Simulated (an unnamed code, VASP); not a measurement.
**InSb in VASP and in the unnamed code**

Contents of POSCAR:

```
InSb
1.0
    0.0000000000      3.1483324968      3.4099222919
    3.1483324968      0.0000000000      3.4099222919
    3.1483324968      3.1483324968      0.0000000000
In Sb
1 1
Direct
    0.0000000000      0.0000000000      0.0000000000
    0.2500000000      0.2500000000      0.2500000000
```

INCAR.step1

```
SYSTEM = InSb
  ALGO = Normal
  EDIFF = 1E-5
  ENCUT = 520
  GGA = PE
  ISIF = 2
  ISMEAR = -1
  LASPH = .TRUE.
  LCHARG = .FALSE.
  LREAL = .FALSE.
  LWAVE = .TRUE.
  NBANDS = 16
  NELM = 60
  PREC = Accurate
  SIGMA = 0.02
```

Contents of INCAR.step2:

```
SYSTEM = InSb
  ALGO = Normal
  EDIFF = 1E-6
  ENCUT = 520
  GGA = PE
  HFSCREEN = 0.2079
  ISIF = 2
  ISMEAR = -1
  ISTART = 1
  LASPH = .TRUE.
  LCHARG = .FALSE.
  LHFCALC = .TRUE.
  LREAL = .FALSE.
  LWAVE = .FALSE.
  NBANDS = 16
  NELM = 60
  PREC = Accurate
  PRECFOCK = Normal
  SIGMA = 0.02
```

Contents of KPOINTS:

```
k-points
0
G
  4 4 4
  0 0 0
```

Input for the unnamed code:

```yaml
crystal:
  lattice:
    - [0.0, 3.1483324968, 3.4099222919]
    - [3.1483324968, 0.0, 3.4099222919]
    - [3.1483324968, 3.1483324968, 0.0]
  atoms:
    - { symbol: In, position: [0.0, 0.0, 0.0] }
    - { symbol: Sb, position: [0.25, 0.25, 0.25] }
kpoints:
  mp_grid: { grid: [4, 4, 4] }
  band_path:
    path:
      - [0.0, 0.0, 0.0]
      - [-0.5, -0.5, 0.0]
      - [-0.375, -0.375, 0.25]
      - [-0.375, 0.0, 0.375]
      - [0.0, 0.0, 0.5]
      - [-0.5, -0.25, 0.25]
      - [-0.024577, -0.024577, 0.0]
    npoints: 1
hamiltonian:
  xc: hse06
scf:
  occupations: { method: fermi_dirac, width: 0.02 }
  n_extra_bands: 4
output:
  forces: true
  stress: true
  eigenvalues: true
```

Change from the starting cell: epitaxial_xy strain -4.0%.

Alike in both runs: task single point; functional HSE06; k mesh 4 × 4 × 4; occupations fermi-dirac, width 0.02 eV; no spin polarisation.

|  | VASP | unnamed code |
| --- | --- | --- |
| version | VASP 6.6.1 | unnamed code |
| potentials or method | VASP PAW PBE potentials, release 64 (In_d, Sb) | plane waves, PAW |
| plane-wave cutoff (eV) | 520 | 420 |
| valence electrons in the cell | 18 | 28 |

|  | VASP | unnamed code | unnamed code less VASP |
| --- | --- | --- | --- |
| pressure (GPa) | 1.3 | 1.8 | +0.53 |
| traceless stress, the component that is largest in VASP (GPa) | -2.11 | -2.06 | +0.050 |

VASP's potentials hold 18 valence electrons a cell and the unnamed code's 28, so a difference there can come from the potentials and not from the codes. The unnamed code's warnings: stress exchange threshold loose, stress scf threshold loose.

The k mesh is coarse, so the values compare programs but aren't converged. Spin-orbit coupling is off throughout.

How long it took:

|  | VASP | unnamed code |
| --- | --- | --- |
| wall time | not given | 12 s |
| run on | 1 core | 2 threads |
| processor | AMD EPYC 7R13 (Zen 3) | AMD EPYC 7R13 (Zen 3) |
| GPUs | none | 1 NVIDIA H100 GPU |
| launch command | `mpirun -np 1 vasp_std > vasp.out` | not recorded |

Each run was timed once on a shared host, so it is rough. A run may also have computed things that aren't shown. The unnamed code was a development build. These times show the scale of the cost.
